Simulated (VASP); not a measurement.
# Fe (Fd-3m) in VASP: a series of runs

Runs on Fe. Level: PBE. Tasks: single point.

All numbers are computed with VASP 6.6.1; they aren't measurements. Logs are shortened: lines on timing, memory, paths and dates and some standing lists are left out, and cuts for length are marked.

## 1. The cell of the first run

It takes space group Fd-3m (No. 227, cubic). Conventional cell: a = 4.774 Å, b = 4.774 Å, c = 4.774 Å, α = 90.00°, β = 90.00°, γ = 90.00°. Within 2.7 Å of Fe (site symmetry -43m) lie 4 Fe at 2.07 Å.

This isn't the form of Fe at room conditions, which is bcc.

## 2. Single point, PBE

File INCAR:

```
PREC     = Accurate       # precision mode
ENCUT    = 520            # plane-wave cutoff, eV
EDIFF    = 1E-6           # SCF threshold, eV
ISMEAR   = -1             # smearing method
SIGMA    = 0.06122561905347299 # smearing width, eV
LREAL    = F              # projectors in reciprocal space
LASPH    = T              # aspherical terms in the spheres
NELM     = 80             # most SCF steps
ALGO     = Normal         # electronic algorithm
ISIF     = 2              # what is computed and relaxed
LWAVE    = F              # write WAVECAR
LCHARG   = F              # write CHGCAR
GGA      = PE             # functional
NBANDS   = 15             # bands
```

File KPOINTS:

```
Automatic mesh
0
Gamma
  38 38 38
```

File POSCAR:

```
Fe
1.0
    0.0000000000      2.3869614285      2.3869614285
    2.3869614285      0.0000000000      2.3869614285
    2.3869614285      2.3869614285      0.0000000000
Fe
2
Direct
    0.0000000000      0.0000000000      0.0000000000
    0.2500000000      0.2500000000      0.2500000000
```

Potentials or basis: VASP PAW PBE potentials, release 64 (Fe).

The run is started by

```bash
$ cat potpaw_PBE.64/Fe/POTCAR > POTCAR
$ mpirun -np 1 vasp_std > vasp.out
```

OUTCAR:

```text
PREC = Accurate
   ENCUT = 520
   EDIFF = 1E-6
   ISMEAR = -1
   LREAL = F
   LASPH = T
   NELM = 80
   ISIF = 2
   GGA = PE

 ion  position               nearest neighbor table
   1  0.000  0.000  0.000-   2 2.07   2 2.07   2 2.07   2 2.07
   2  0.250  0.250  0.250-   1 2.07   1 2.07   1 2.07   1 2.07

  LATTYP: Found a face centered cubic cell.
 ALAT       =     4.7739228570

  Lattice vectors:

 A1 = (   0.0000000000,   2.3869614285,   2.3869614285)
 A2 = (   2.3869614285,   0.0000000000,   2.3869614285)
 A3 = (   2.3869614285,   2.3869614285,   0.0000000000)

Analysis of symmetry for initial positions (statically):
=====================================================================
 Subroutine PRICEL returns:
 Original cell was already a primitive cell.

 Routine SETGRP: Setting up the symmetry group for a
 face centered cubic supercell.

 Subroutine GETGRP returns: Found 48 space group operations
 (whereof 24 operations were pure point group operations)
 out of a pool of 48 trial point group operations.

The static configuration has the point symmetry T_d .
 The point group associated with its full space group is O_h .

Analysis of symmetry for dynamics (positions and initial velocities):
=====================================================================
 Subroutine PRICEL returns:
 Original cell was already a primitive cell.

 Routine SETGRP: Setting up the symmetry group for a
 face centered cubic supercell.

 Subroutine GETGRP returns: Found 48 space group operations
 (whereof 24 operations were pure point group operations)
 out of a pool of 48 trial point group operations.

The dynamic configuration has the point symmetry T_d .
 The point group associated with its full space group is O_h .

 Subroutine INISYM returns: Found 48 space group operations
 (whereof 24 operations are pure point group operations),
 and found     1 'primitive' translations

----------------------------------------------------------------------------------------

                                     Primitive cell

  volume of cell :      27.1998

  direct lattice vectors                    reciprocal lattice vectors
     0.000000000  2.386961428  2.386961428    -0.209471336  0.209471336  0.209471336
     2.386961428  0.000000000  2.386961428     0.209471336 -0.209471336  0.209471336
     2.386961428  2.386961428  0.000000000     0.209471336  0.209471336 -0.209471336

  length of vectors
     3.375673225  3.375673225  3.375673225     0.362814997  0.362814997  0.362814997

  position of ions in fractional coordinates (direct lattice)
     0.000000000  0.000000000  0.000000000
     0.250000000  0.250000000  0.250000000

  ion indices of the primitive-cell ions
   primitive index   ion index
                 1           1
                 2           2

----------------------------------------------------------------------------------------

 KPOINTS: Automatic mesh

Automatic generation of k-mesh.
 Grid dimensions read from file:
 generate k-points for:   38   38   38

 Generating k-lattice:

  Cartesian coordinates                     Fractional coordinates (reciprocal lattice)
    -0.005512404  0.005512404  0.005512404     0.026315789  0.000000000  0.000000000
     0.005512404 -0.005512404  0.005512404     0.000000000  0.026315789  0.000000000
     0.005512404  0.005512404 -0.005512404     0.000000000  0.000000000  0.026315789

  Length of vectors
     0.009547763  0.009547763  0.009547763

  Shift w.r.t. Gamma in fractional coordinates (k-lattice)
     0.000000000  0.000000000  0.000000000

 Subroutine IBZKPT returns following result:
 ===========================================

 Found   1440 irreducible k-points:

 Following reciprocal coordinates:
            Coordinates               Weight
  0.000000  0.000000  0.000000      1.000000
  0.026316  0.000000  0.000000      8.000000
  0.052632  0.000000  0.000000      8.000000
  0.078947  0.000000  0.000000      8.000000
  0.105263  0.000000  0.000000      8.000000
  0.131579  0.000000  0.000000      8.000000
[... 16 lines left out ...]
  0.078947  0.026316  0.000000     24.000000
  0.105263  0.026316  0.000000     24.000000
 [... further k-points ...]
   k-points           NKPTS =   1440   k-points in BZ     NKDIM =   1440   number of bands    NBANDS=     15
   number of dos      NEDOS =    301   number of ions     NIONS =      2
   total plane-waves  NPLWV =  21952
   dimension x,y,z NGX =    28 NGY =   28 NGZ =   28
   dimension x,y,z NGXF=    56 NGYF=   56 NGZF=   56
   ions per type =               2
   NGX,Y,Z   is equivalent  to a cutoff of  13.79, 13.79, 13.79 a.u.
   NGXF,Y,Z  is equivalent  to a cutoff of  27.58, 27.58, 27.58 a.u.
 SYSTEM =  unknown system
   PREC   = accura    normal or accurate (medium, high low for compatibility)
   ISTART =      0    job   : 0-new  1-cont  2-samecut
   ICHARG =      2    charge: 1-file 2-atom 10-const
   ISPIN  =      1    spin polarized calculation?
   LNONCOLLINEAR =      F non collinear calculations
   LSORBIT =      F    spin-orbit coupling
   LASPH  =      T    aspherical Exc in radial PAW
   ENCUT  =  520.0 eV  38.22 Ry    6.18 a.u.   6.28  6.28  6.28*2*pi/ulx,y,z
   NELM   =     80;   NELMIN=  2; NELMDL= -5     # of ELM steps
   EDIFF  = 0.1E-05   stopping-criterion for ELM
   LREAL  =      F    real-space projection
   EDIFFG = 0.1E-04   stopping-criterion for IOM
   NSW    =      0    number of steps for IOM
   IBRION =     -1    ionic relax: 0-MD 1-quasi-New 2-CG
   NFREE  =      0    steps in history (QN), initial steepest desc. (CG)
   ISIF   =      2    stress and relaxation
   ISYM   =      2    0-nonsym 1-usesym 2-fastsym
   POTIM  = 0.5000    time-step for ionic-motion
   TEBEG  =    0.0;   TEEND  =   0.0 temperature during run
   PSTRESS=    0.0 pullay stress
   NELECT =      16.0000    total number of electrons
   NUPDOWN=      -1.0000    fix difference up-down
   EMIN   =  10.00;   EMAX   =-10.00  energy-range for DOS
   EFERMI =   0.00;   METHOD = LEGACY
   ISMEAR =    -1;   SIGMA  =   0.06  broadening in eV -4-tet -1-fermi 0-gaus
   EFERMI_NEDOS =   21; number of points for ismear=-14 and -15
   IALGO  =     38    algorithm
   IMIX   =      4    mixing-type and parameters
     AMIX     =   0.40;   BMIX     =  1.00
     AMIX_MAG =   1.60;   BMIX_MAG =  1.00
  volume/ion in A,a.u.               =      13.60        91.78
  Fermi-wavevector in a.u.,A,eV,Ry     =   1.371701  2.592139 25.600224  1.881563
  Thomas-Fermi vector in A             =   2.497374
   LORBIT       =      0    0 simple, 1 ext, 2 COOP (PROOUT), +10 PAW based schemes
   GGA     = PE    functional components
   LHFCALC =     F    Hartree Fock is set to
   AEXX    =    0.0000 exact exchange contribution
   IVDW    =     0    specifies the selected vdW correction
   LEPSILON=     F    determine dielectric tensor
   LRPA    =     F    only Hartree local field effects (RPA)
 non-spin polarized calculation
  energy-cutoff  :      520.00
  volume of cell :       27.20
 maximum number of plane-waves:       754
 NGX is ok and might be reduce to    28
   NGX = 13   NGY = 13   NGZ = 13

 number of electron      15.9999997 magnetization

 Free energy of the ion-electron system (eV)
  ---------------------------------------------------
  ext. energy  EPLUGINS =         0.00000000
  ---------------------------------------------------
  free energy    TOTEN  =       -13.97024762 eV

  energy without entropy =      -13.94130710  energy(sigma->0) =      -13.95577736

 E-fermi :   4.1381     XC(G=0): -11.8354

 val. band max:        4.1376041667   @ k =   0.4474   0.1316   0.0000
 cond. band min:       4.1382919804   @ k =   0.2895   0.1579   0.0000
 fundamental gap:      0.0006878137
 Fermi energy:         4.1380938740

 k-point     1 :       0.0000    0.0000    0.0000
  band No.  band energies     occupation
      1      -2.8126      2.00000
      2       1.1556      2.00000
      3       1.1556      2.00000
      4       1.5278      2.00000
      5       1.5278      2.00000
      6       1.5278      2.00000
      7       3.7151      1.99800
      8       3.7151      1.99800
      9       3.7151      1.99800
     10       5.4908      0.00000
     11       5.4908      0.00000
     12      19.0465      0.00000
     13      19.0465      0.00000
     14      19.0465      0.00000
     15      19.3150      0.00000

 k-point     2 :       0.0263    0.0000    0.0000
  band No.  band energies     occupation
      1      -2.7975      2.00000
      2       1.1446      2.00000
      3       1.1446      2.00000
      4       1.5286      2.00000
      5       1.5431      2.00000
      6       1.5431      2.00000
      7       3.7065      1.99827
      8       3.7137      1.99805
      9       3.7137      1.99805
     10       5.4908      0.00000
     11       5.4908      0.00000
     12      18.3761      0.00000
     13      18.8099      0.00000
     14      18.8099      0.00000
     15      19.5730      0.00000

 k-point     3 :       0.0526    0.0000    0.0000
  band No.  band energies     occupation
      1      -2.7524      2.00000
      2       1.1168      2.00000
      3       1.1168      2.00000
      4       1.5311      2.00000
      5       1.5835      2.00000
      6       1.5835      2.00000
      7       3.6807      1.99886
      8       3.7096      1.99818
      9       3.7096      1.99818
     10       5.4906      0.00000
     11       5.4906      0.00000
     12      17.5304      0.00000
     13      18.4917      0.00000
     14      18.4917      0.00000
     15      19.7264      0.00000

 k-point     4 :       0.0789    0.0000    0.0000
  band No.  band energies     occupation
      1      -2.6776      2.00000
      2       1.0816      2.00000
      3       1.0816      2.00000
      4       1.5357      2.00000
      5       1.6387      2.00000
      6       1.6387      2.00000
      7       3.6382      1.99943
      8       3.7039      1.99834
      9       3.7039      1.99834
     10       5.4900      0.00000
     11       5.4900      0.00000
     12      16.6720      0.00000
     13      18.1817      0.00000
     14      18.1817      0.00000
     15      19.5587      0.00000
[... 307 lines left out ...]
 k-point    22 :       0.0526    0.0263    0.0000
  band No.  band energies     occupation
      1      -2.7574      2.00000
      2       1.0838      2.00000
      3       1.1594      2.00000
      4       1.5320      2.00000
      5       1.5466      2.00000
      6       1.6072      2.00000
      7       3.6613      1.99917
      8       3.7197      1.99785
      9       3.7230      1.99773
     10       5.4765      0.00000
     11       5.5043      0.00000
     12      17.7852      0.00000
     13      18.1254      0.00000
     14      18.7674      0.00000
     15      19.3156      0.00000

 k-point    23 :       0.0789    0.0263    0.0000
  band No.  band energies     occupation
      1      -2.6925      2.00000
      2       1.0418      2.00000
      3       1.1389      2.00000
      4       1.5359      2.00000
      5       1.5878      2.00000
      6       1.6637      2.00000
      7       3.6207      1.99957
      8       3.7123      1.99809
      9       3.7244      1.99768
     10       5.4692      0.00000
     11       5.5102      0.00000
     12      16.9481      0.00000
     13      17.8023      0.00000
     14      18.5362      0.00000
     15      19.5962      0.00000

 k-point    24 :       0.1053    0.0263    0.0000
  band No.  band energies     occupation
      1      -2.5983      2.00000
      2       1.0006      2.00000
      3       1.1111      2.00000
      4       1.5420      2.00000
      5       1.6422      2.00000
      6       1.7265      2.00000
      7       3.5676      1.99982
      8       3.7006      1.99842
      9       3.7254      1.99764
     10       5.4616      0.00000
     11       5.5150      0.00000
     12      16.0990      0.00000
     13      17.4955      0.00000
     14      18.2753      0.00000
     15      19.5468      0.00000

 [... further k-points ...]
[... 5 lines left out ...]
  --------------------------------------------------------------------------------------
  -------------------------------------------------------------------------------------
  Total        1.5117587      1.5117587      1.5117587      0.0000000     -0.0000000     -0.0000000
  in kB       89.0485521     89.0485521     89.0485521      0.0000000     -0.0000000     -0.0000000
  external PRESSURE =      89.0485521 kB  Pullay stress =       0.0000000 kB

 VOLUME and BASIS-vectors are now :
 -----------------------------------------------------------------------------
  energy-cutoff  :      520.00
  volume of cell :       27.20
      direct lattice vectors                 reciprocal lattice vectors
     0.000000000  2.386961428  2.386961428    -0.209471336  0.209471336  0.209471336
     2.386961428  0.000000000  2.386961428     0.209471336 -0.209471336  0.209471336
     2.386961428  2.386961428  0.000000000     0.209471336  0.209471336 -0.209471336

 POSITION                                       TOTAL-FORCE (eV/Angst)
 -----------------------------------------------------------------------------------
      0.00000      0.00000      0.00000        -0.000000     -0.000000     -0.000000
      1.19348      1.19348      1.19348         0.000000      0.000000      0.000000
 -----------------------------------------------------------------------------------
    total drift:                                0.000000      0.000000      0.000000

  FREE ENERGIE OF THE ION-ELECTRON SYSTEM (eV)
  ---------------------------------------------------
  free  energy   TOTEN  =       -13.9702476177 eV

  energy  without entropy=      -13.9413071025  energy(sigma->0) =      -13.95577736
```

Wall time 3.9 min (1 thread of Intel Xeon 6975P-C (Granite Rapids), shared host); peak memory 0.59 GiB.

What came out:

| Item | Value |
| --- | --- |
| Free energy | -13.9702 eV |
| Pressure | 8.9 GPa |
| Band gap on the k mesh | zero (bands 8 and 9 overlap by 0.83 eV) |

Levels at points of the mesh, in eV from the Fermi level:
| k point | band 5 | band 6 | band 7 | band 8 | band 9 | band 10 | band 11 | band 12 |
| --- | --- | --- | --- | --- | --- | --- | --- | --- |
| (0.00, 0.00, 0.00) | -2.61 | -2.61 | -0.42 | -0.42 | -0.42 | 1.35 | 1.35 | 14.91 |
| (0.50, 0.00, 0.00) | -2.64 | -2.64 | -1.12 | 0.20 | 0.20 | 1.08 | 1.08 | 2.70 |
| (0.50, 0.50, 0.00) | -1.37 | -1.37 | -0.80 | -0.80 | 1.29 | 1.29 | 2.92 | 2.92 |

Caveat: the cell stands under pressure; the run has no spin polarisation. Spin polarisation is off, so any magnetic state and its effect on volume and gap are missing.

## 3. Single point, PBE

This run uses another cell than the first one, of 13.89 Å³/atom.

File INCAR:

```
SYSTEM = Fe
  PREC = Accurate
  ENCUT = 520
  EDIFF = 1E-6
  ISMEAR = -1
  SIGMA = 0.06122561905347299
  LREAL = .FALSE.
  LASPH = .TRUE.
  NELM = 60
  ALGO = Normal
  ISIF = 2
  LWAVE = .FALSE.
  LCHARG = .TRUE.
  GGA = PE
  LELF = .TRUE.
  LVHAR = .TRUE.
  NBANDS = 15
```

File KPOINTS:

```
Automatic mesh
0
G
  38 38 38
  0 0 0
```

File POSCAR:

```
Fe
1.0
    0.0000000000      2.4037715699      2.4037715699
    2.4037715699      0.0000000000      2.4037715699
    2.4037715699      2.4037715699      0.0000000000
Fe
2
Direct
    0.0000000000      0.0000000000      0.0000000000
    0.2500000000      0.2500000000      0.2500000000
```

Potentials or basis: VASP PAW PBE potentials, release 64 (Fe).

The run is started by

```bash
$ cat potpaw_PBE.64/Fe/POTCAR > POTCAR
$ mpirun -np 1 vasp_std > vasp.out
```

Wall time 3.9 min (1 thread of Intel Xeon 6975P-C (Granite Rapids), shared host); peak memory 0.59 GiB.

Results (log left out):

```
Free energy            : -13.9954 eV
Pressure               : 5.1 GPa
Band gap on the k mesh : zero (bands 8 and 9 overlap by 0.81 eV)
```

Levels at points of the mesh, in eV from the Fermi level:
```
           k point  band 4  band 5  band 6  band 7  band 8  band 9  band 10  band 11  band 12  band 13
(0.00, 0.00, 0.00)   -2.55   -2.55   -2.55   -0.41   -0.41   -0.41     1.31     1.31    14.70    14.70
(0.50, 0.00, 0.00)   -2.75   -2.58   -2.58   -1.10    0.19    0.19     1.04     1.04     2.62    11.12
(0.50, 0.50, 0.00)   -2.49   -1.37   -1.37   -0.77   -0.77    1.26     1.26     2.86     2.86     5.58
```

Caveat: the cell stands under pressure; the run has no spin polarisation. Spin polarisation is off, so any magnetic state and its effect on volume and gap are missing.
